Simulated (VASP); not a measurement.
# WS2 in VASP: single point with PBE

Aim: the single point of WS2 with PBE.

Program: VASP 6.6.1. These are calculated values, not measurements. Logs are shortened: lines on timing, memory, paths and dates and some standing lists are left out, and cuts for length are marked.

### Step 1. The cell of the first run

The cell holds a slab with vacuum, 36 atoms: a = 6.366 Å, b = 6.366 Å, c = 28.709 Å, α = 86.82°, β = 83.63°, γ = 60.00°.

### Step 2. Single point, PBE

The input, INCAR:

```
PREC = Accurate ; ENCUT = 520
EDIFF = 1E-7 ; ISMEAR = 0
SIGMA = 0.05 ; LREAL = Auto
LASPH = True ; NELM = 100
ALGO = Normal ; ISIF = 2
LWAVE = False ; LCHARG = False
GGA = PE ; NBANDS = 180
LUSENCCL = False
```

The input, KPOINTS:

```
Automatic mesh
0
Gamma
  2 2 2
```

The input, POSCAR:

```
WS2
1.0
   -3.1829540000     -5.5130380000      0.0000000000
    3.1829540000     -5.5130380000      0.0000000000
   -1.5914770000     -2.7565190000     28.5322180000
W S
12 24
Direct
    0.8370230000      0.6666670000      0.6592870000
    0.3370230000      0.6666670000      0.6592870000
    0.8370230000      0.1666670000      0.6592870000
    0.3370230000      0.1666670000      0.6592870000
    0.8905660000      0.3333340000      0.8855340000
    0.3905660000      0.3333340000      0.8855340000
    0.8905660000      0.8333340000      0.8855340000
    0.3905660000      0.8333340000      0.8855340000
    0.6161520000      0.3333340000      0.4343620000
    0.1161520000      0.3333340000      0.4343620000
    0.6161520000      0.8333340000      0.4343620000
    0.1161520000      0.8333340000      0.4343620000
    0.6965740000      0.6666660000      0.9401860000
    0.1965740000      0.6666660000      0.9401860000
    0.6965740000      0.1666660000      0.9401860000
    0.1965740000      0.1666660000      0.9401860000
    0.9221510000      0.6666670000      0.4890310000
    0.4221510000      0.6666670000      0.4890310000
    0.9221510000      0.1666670000      0.4890310000
    0.4221510000      0.1666670000      0.4890310000
    0.9763570000      0.3333340000      0.7139520000
    0.4763570000      0.3333340000      0.7139520000
    0.9763570000      0.8333340000      0.7139520000
    0.4763570000      0.8333340000      0.7139520000
    0.7512430000      0.6666660000      0.8308480000
    0.2512430000      0.6666660000      0.8308480000
    0.7512430000      0.1666660000      0.8308480000
    0.2512430000      0.1666660000      0.8308480000
    0.9768120000      0.6666660000      0.3797100000
    0.4768120000      0.6666660000      0.3797100000
    0.9768120000      0.1666660000      0.3797100000
    0.4768120000      0.1666660000      0.3797100000
    0.5310210000      0.3333330000      0.6046250000
    0.0310210000      0.3333330000      0.6046250000
    0.5310210000      0.8333330000      0.6046250000
    0.0310210000      0.8333330000      0.6046250000
```

Potentials or basis: VASP PAW PBE potentials, release 64 (W_sv, S).

Run with:

```bash
$ cat potpaw_PBE.64/W_sv/POTCAR potpaw_PBE.64/S/POTCAR > POTCAR
$ mpirun -np 1 vasp_std > vasp.out
```

OUTCAR:

```text
PREC = Accurate
   ENCUT = 520
   EDIFF = 1E-7
   ISMEAR = 0
   LREAL = Auto
   LASPH = True
   NELM = 100
   ISIF = 2
   GGA = PE

 ion  position               nearest neighbor table
   1  0.837  0.667  0.659-  36 2.41  35 2.41  34 2.41  21 2.41  23 2.41  24 2.41   2 3.18   3 3.18
                             3 3.18   2 3.18   4 3.18   4 3.18
   2  0.337  0.667  0.659-  35 2.41  36 2.41  33 2.41  22 2.41  24 2.41  23 2.41   1 3.18   4 3.18
                             4 3.18   1 3.18   3 3.18   3 3.18
   3  0.837  0.167  0.659-  34 2.41  33 2.41  36 2.41  23 2.41  21 2.41  22 2.41   1 3.18   4 3.18
                             1 3.18   4 3.18   2 3.18   2 3.18
   4  0.337  0.167  0.659-  33 2.41  34 2.41  35 2.41  24 2.41  22 2.41  21 2.41   2 3.18   3 3.18
                             2 3.18   3 3.18   1 3.18   1 3.18
   5  0.891  0.333  0.886-  13 2.41  15 2.41  16 2.41  25 2.41  27 2.41  28 2.41   6 3.18   7 3.18
                             7 3.18   6 3.18   8 3.18   8 3.18
   6  0.391  0.333  0.886-  14 2.41  16 2.41  15 2.41  26 2.41  28 2.41  27 2.41   5 3.18   8 3.18
                             8 3.18   5 3.18   7 3.18   7 3.18
   7  0.891  0.833  0.886-  15 2.41  13 2.41  14 2.41  27 2.41  25 2.41  26 2.41   5 3.18   8 3.18
                             5 3.18   8 3.18   6 3.18   6 3.18
   8  0.391  0.833  0.886-  16 2.41  14 2.41  13 2.41  28 2.41  26 2.41  25 2.41   6 3.18   7 3.18
                             6 3.18   7 3.18   5 3.18   5 3.18
   9  0.616  0.333  0.434-  30 2.41  32 2.41  31 2.41  18 2.41  20 2.41  19 2.41  10 3.18  11 3.18
                            11 3.18  10 3.18  12 3.18  12 3.18
  10  0.116  0.333  0.434-  29 2.41  31 2.41  32 2.41  17 2.41  19 2.41  20 2.41   9 3.18  12 3.18
                            12 3.18   9 3.18  11 3.18  11 3.18
  11  0.616  0.833  0.434-  32 2.41  30 2.41  29 2.41  20 2.41  18 2.41  17 2.41   9 3.18  12 3.18
                             9 3.18  12 3.18  10 3.18  10 3.18
[... 24 lines left out ...]
  35  0.531  0.833  0.605-   2 2.41   1 2.41   4 2.41
  36  0.031  0.833  0.605-   1 2.41   2 2.41   3 2.41

  LATTYP: Found a face centered orthorhombic cell.
 ALAT       =     6.3659079600
 B/A-ratio  =     1.7320508148
 C/A-ratio  =     8.9640686542

  Lattice vectors:

 A1 = (   4.7744310000,  -2.7565190000,  28.5322180000)
 A2 = (  -1.5914770000,  -2.7565190000,  28.5322180000)
 A3 = (   3.1829540000,  -5.5130380000,   0.0000000000)

Analysis of symmetry for initial positions (statically):
=====================================================================
 Subroutine PRICEL returns following result:

  LATTYP: Found a hexagonal cell.
 ALAT       =     3.1829539800
 C/A-ratio  =     8.9640686542

  Lattice vectors:

 A1 = (  -1.5914770000,   2.7565190000,   0.0000000000)
 A2 = (  -1.5914770000,  -2.7565190000,   0.0000000000)
 A3 = (  -0.0000000000,   0.0000000000,  28.5322180000)

   4 primitive cells build up your supercell.

 Routine SETGRP: Setting up the symmetry group for a
 face centered orthorhombic supercell.

 Subroutine GETGRP returns: Found  2 space group operations
 (whereof  2 operations were pure point group operations)
 out of a pool of  8 trial point group operations.

The static configuration has the point symmetry C_1h.

Analysis of symmetry for dynamics (positions and initial velocities):
=====================================================================
 Subroutine PRICEL returns following result:

  LATTYP: Found a hexagonal cell.
 ALAT       =     3.1829539800
 C/A-ratio  =     8.9640686542

  Lattice vectors:

 A1 = (  -1.5914770000,   2.7565190000,   0.0000000000)
 A2 = (  -1.5914770000,  -2.7565190000,   0.0000000000)
 A3 = (  -0.0000000000,   0.0000000000,  28.5322180000)

   4 primitive cells build up your supercell.

 Routine SETGRP: Setting up the symmetry group for a
 face centered orthorhombic supercell.

 Subroutine GETGRP returns: Found  2 space group operations
 (whereof  2 operations were pure point group operations)
 out of a pool of  8 trial point group operations.

The dynamic configuration has the point symmetry C_1h.

 Subroutine INISYM returns: Found  2 space group operations
 (whereof  2 operations are pure point group operations),
 and found     4 'primitive' translations

----------------------------------------------------------------------------------------

                                     Primitive cell

  volume of cell :     250.3381

  direct lattice vectors                    reciprocal lattice vectors
    -1.591477000  2.756519000  0.000000000    -0.314173563  0.181388193 -0.000000000
    -1.591477000 -2.756519000  0.000000000    -0.314173563 -0.181388193 -0.000000000
    -0.000000000  0.000000000 28.532218000     0.000000000  0.000000000  0.035048099

  length of vectors
     3.182953980  3.182953980 28.532218000     0.362776383  0.362776383  0.035048099

  position of ions in fractional coordinates (direct lattice)
     0.666666000  0.333333000  0.659287000
     0.333332000  0.666666000  0.885534000
     0.333332000  0.666666000  0.434362000
     0.666668000  0.333334000  0.940186000
     0.666666000  0.333333000  0.489031000
     0.333332000  0.666666000  0.713952000
     0.666668000  0.333334000  0.830848000
     0.666668000  0.333334000  0.379710000
     0.333334000  0.666667000  0.604625000

  ion indices of the primitive-cell ions
   primitive index   ion index
                 1           1
                 2           7
                 3          11
                 4          13
                 5          17
                 6          23
                 7          25
                 8          29
                 9          36

----------------------------------------------------------------------------------------

 KPOINTS: Automatic mesh

Automatic generation of k-mesh.
 Grid dimensions read from file:
 generate k-points for:    2    2    2

 Generating k-lattice:

  Cartesian coordinates                     Fractional coordinates (reciprocal lattice)
    -0.078543391 -0.045347048 -0.008762025     0.500000000  0.000000000  0.000000000
     0.078543391 -0.045347048  0.000000000     0.000000000  0.500000000  0.000000000
     0.000000000  0.000000000  0.017524049     0.000000000  0.000000000  0.500000000

  Length of vectors
     0.091116366  0.090694096  0.017524049

  Shift w.r.t. Gamma in fractional coordinates (k-lattice)
     0.000000000  0.000000000  0.000000000

 Subroutine IBZKPT returns following result:
 ===========================================

 Found      6 irreducible k-points:

 Following reciprocal coordinates:
            Coordinates               Weight
  0.000000  0.000000  0.000000      1.000000
  0.500000  0.000000  0.000000      2.000000
  0.500000  0.500000  0.000000      2.000000
  0.000000  0.500000  0.000000      1.000000
  0.000000  0.000000  0.500000      1.000000
  0.000000  0.500000  0.500000      1.000000
   k-points           NKPTS =      6   k-points in BZ     NKDIM =      6   number of bands    NBANDS=    180
   number of dos      NEDOS =    301   number of ions     NIONS =     36
   total plane-waves  NPLWV = 497664
   dimension x,y,z NGX =    48 NGY =   48 NGZ =  216
   dimension x,y,z NGXF=    96 NGYF=   96 NGZF=  432
   ions per type =              12  24
   NGX,Y,Z   is equivalent  to a cutoff of  12.54, 12.54, 12.51 a.u.
   NGXF,Y,Z  is equivalent  to a cutoff of  25.07, 25.07, 25.02 a.u.
 SYSTEM =  unknown system
   PREC   = accura    normal or accurate (medium, high low for compatibility)
   ISTART =      0    job   : 0-new  1-cont  2-samecut
   ICHARG =      2    charge: 1-file 2-atom 10-const
   ISPIN  =      1    spin polarized calculation?
   LNONCOLLINEAR =      F non collinear calculations
   LSORBIT =      F    spin-orbit coupling
   LASPH  =      T    aspherical Exc in radial PAW
   ENCUT  =  520.0 eV  38.22 Ry    6.18 a.u.  11.84 11.84 53.38*2*pi/ulx,y,z
   NELM   =    100;   NELMIN=  2; NELMDL= -5     # of ELM steps
   EDIFF  = 0.1E-06   stopping-criterion for ELM
   LREAL  =      T    real-space projection
   EDIFFG = 0.1E-05   stopping-criterion for IOM
   NSW    =      0    number of steps for IOM
   IBRION =     -1    ionic relax: 0-MD 1-quasi-New 2-CG
   NFREE  =      0    steps in history (QN), initial steepest desc. (CG)
   ISIF   =      2    stress and relaxation
   ISYM   =      2    0-nonsym 1-usesym 2-fastsym
   POTIM  = 0.5000    time-step for ionic-motion
   TEBEG  =    0.0;   TEEND  =   0.0 temperature during run
   PSTRESS=    0.0 pullay stress
   NELECT =     312.0000    total number of electrons
   NUPDOWN=      -1.0000    fix difference up-down
   EMIN   =  10.00;   EMAX   =-10.00  energy-range for DOS
   EFERMI =   0.00;   METHOD = LEGACY
   ISMEAR =     0;   SIGMA  =   0.05  broadening in eV -4-tet -1-fermi 0-gaus
   EFERMI_NEDOS =   21; number of points for ismear=-14 and -15
   IALGO  =     38    algorithm
   IMIX   =      4    mixing-type and parameters
     AMIX     =   0.40;   BMIX     =  1.00
     AMIX_MAG =   1.60;   BMIX_MAG =  1.00
  volume/ion in A,a.u.               =      27.82       187.71
  Fermi-wavevector in a.u.,A,eV,Ry     =   1.109849  2.097311 16.759191  1.231766
  Thomas-Fermi vector in A             =   2.246394
   LORBIT       =      0    0 simple, 1 ext, 2 COOP (PROOUT), +10 PAW based schemes
   GGA     = PE    functional components
   LHFCALC =     F    Hartree Fock is set to
   AEXX    =    0.0000 exact exchange contribution
   IVDW    =     0    specifies the selected vdW correction
   LEPSILON=     F    determine dielectric tensor
   LRPA    =     F    only Hartree local field effects (RPA)
 non-spin polarized calculation
 Gauss-broadening in eV      SIGMA  =   0.05
  energy-cutoff  :      520.00
  volume of cell :     1001.35
 maximum number of plane-waves:     26994
 NGX is ok and might be reduce to    48

 number of electron     312.0000019 magnetization

 Free energy of the ion-electron system (eV)
  ---------------------------------------------------
  ext. energy  EPLUGINS =         0.00000000
  ---------------------------------------------------
  free energy    TOTEN  =      -284.60531581 eV

  energy without entropy =     -284.60531581  energy(sigma->0) =     -284.60531581

 E-fermi :   3.0118     XC(G=0):  -7.4524

 val. band max:        2.7448969043   @ k =   0.0000   0.0000   0.0000
 cond. band min:       4.4461617280   @ k =   0.0000   0.5000   0.0000
 fundamental gap:      1.7012648238
 Fermi energy:         3.0117757840

 k-point     1 :       0.0000    0.0000    0.0000
  band No.  band energies     occupation
      1     -71.6937      2.00000
      2     -71.6933      2.00000
      3     -71.6932      2.00000
      4     -71.6770      2.00000
      5     -71.6770      2.00000
      6     -71.6770      2.00000
[... 1015 lines left out ...]
    167       4.8743      0.00000
    168       4.8743      0.00000
 [bands above 168 left out]

------------------------ aborting loop because EDIFF is reached ----------------------------------------

  FORCE on cell =-STRESS in cart. coord.  units (eV):
  Direction    XX          YY          ZZ          XY          YZ          ZX
  --------------------------------------------------------------------------------------
  -------------------------------------------------------------------------------------
  Total        4.0989047      4.1076509      9.8475321      0.0075745      0.0000040     -0.0000067
  in kB        6.5583037      6.5722978     15.7561864      0.0121193      0.0000065     -0.0000107
  external PRESSURE =       9.6289293 kB  Pullay stress =       0.0000000 kB

 VOLUME and BASIS-vectors are now :
 -----------------------------------------------------------------------------
  energy-cutoff  :      520.00
  volume of cell :     1001.35
      direct lattice vectors                 reciprocal lattice vectors
    -3.182954000 -5.513038000  0.000000000    -0.157086782 -0.090694096 -0.017524049
     3.182954000 -5.513038000  0.000000000     0.157086782 -0.090694096  0.000000000
    -1.591477000 -2.756519000 28.532218000     0.000000000  0.000000000  0.035048099

 POSITION                                       TOTAL-FORCE (eV/Angst)
 -----------------------------------------------------------------------------------
     -1.59148    -10.10724     18.81092        -0.000186      0.000108      0.003696
      0.00000     -7.35072     18.81092        -0.000186      0.000108      0.003696
     -3.18295     -7.35072     18.81092        -0.000186      0.000108      0.003696
     -1.59148     -4.59420     18.81092        -0.000186      0.000108      0.003696
     -3.18295     -9.18840     25.26625        -0.000167      0.000096      0.009826
     -1.59147     -6.43188     25.26625        -0.000167      0.000096      0.009826
[... 28 lines left out ...]
     -0.00000     -9.18840     17.25129         0.000133     -0.000077     -0.155479
      1.59148     -6.43188     17.25129         0.000133     -0.000077     -0.155479
 -----------------------------------------------------------------------------------
    total drift:                                0.000123     -0.000009     -0.005494

  FREE ENERGIE OF THE ION-ELECTRON SYSTEM (eV)
  ---------------------------------------------------
  free  energy   TOTEN  =      -284.6053158079 eV

  energy  without entropy=     -284.6053158079  energy(sigma->0) =     -284.60531581
```

It took 5.5 min on 1 × NVIDIA H100 80GB with 1 thread of AMD EPYC 7R13 (Zen 3), shared host; peak memory 2.1 GiB.

Results:

```yaml
Free_energy: -284.6053 eV
Largest_force: 0.211 eV/Å
Band_gap_on_the_k_mesh: 1.70 eV
```

Forces on the atoms (eV/Å):
```
W    0.000  0.000  0.004
W    0.000  0.000  0.004
W    0.000  0.000  0.004
W    0.000  0.000  0.004
W    0.000  0.000  0.010
W    0.000  0.000  0.010
W    0.000  0.000  0.010
W    0.000  0.000  0.010
W    0.000  0.000 -0.020
W    0.000  0.000 -0.020
W    0.000  0.000 -0.020
W    0.000  0.000 -0.020
S    0.000  0.000  0.210
S    0.000  0.000  0.210
S    0.000  0.000  0.210
S    0.000  0.000  0.210
S    0.000  0.000  0.154
S    0.000  0.000  0.154
S    0.000  0.000  0.154
S    0.000  0.000  0.154
S    0.000  0.000  0.160
S    0.000  0.000  0.160
S    0.000  0.000  0.160
S    0.000  0.000  0.160
S    0.000  0.000 -0.150
S    0.000  0.000 -0.150
S    0.000  0.000 -0.150
S    0.000  0.000 -0.150
S    0.000  0.000 -0.211
S    0.000  0.000 -0.211
S    0.000  0.000 -0.211
S    0.000  0.000 -0.211
S    0.000  0.000 -0.155
S    0.000  0.000 -0.155
S    0.000  0.000 -0.155
S    0.000  0.000 -0.155
```

Caveat: the k points lie up to 0.57 Å⁻¹ apart; there is no dipole correction, which matters where the two faces differ; spin-orbit coupling is left out, which moves the levels of the heavy elements.
